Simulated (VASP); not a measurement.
A run of VASP 6.6.1:

Contents of INCAR:

```
PREC     = Accurate       # precision mode
ENCUT    = 500            # plane-wave cutoff, eV
EDIFF    = 1E-6           # SCF threshold, eV
ISMEAR   = -1             # smearing method
SIGMA    = 0.15           # smearing width, eV
LREAL    = False          # projectors in reciprocal space
LASPH    = True           # aspherical terms in the spheres
NELM     = 120            # most SCF steps
ALGO     = Normal         # electronic algorithm
ISIF     = 2              # what is computed and relaxed
LWAVE    = False          # write WAVECAR
LCHARG   = True           # write CHGCAR
GGA      = PE             # functional
LELF     = True           # ELF
LVHAR    = True         
NBANDS   = 38             # bands
GGA_COMPAT= False
```

File KPOINTS:

```
regular mesh
0
Gamma
  10 10 4
```

File POSCAR:

```
In2SnTe3
1.0
    4.3654561407      0.0000000000      0.0000000000
    0.0000000000      4.3654561407      0.0000000000
    0.0000000000      0.0000000000     10.5382023751
In Sn Te
2 1 3
Direct
    0.0000000000      0.5000000000      0.6227234796
    0.5000000000      0.0000000000      0.3772765204
    0.0000000000      0.0000000000      0.0000000000
    0.0000000000      0.5000000000      0.3328099785
    0.5000000000      0.0000000000      0.6671900215
    0.5000000000      0.5000000000      0.0000000000
```

Potentials or basis: VASP PAW PBE potentials, release 64 (In_d, Sn_d, Te).

Command:

```console
$ cat potpaw_PBE.64/In_d/POTCAR potpaw_PBE.64/Sn_d/POTCAR potpaw_PBE.64/Te/POTCAR > POTCAR
$ mpirun -np 1 vasp_std > vasp.out
```

Hardware: 1 thread of Oxide Virtual Turin-like Processor, with other jobs on the host.

**Question.** How long does it take, and how much memory?

**Answer.** It took 8.4 min on 1 thread of Oxide Virtual Turin-like Processor (shared host), peak memory 0.52 GiB. Counts: scf iterations 12, k points 63.
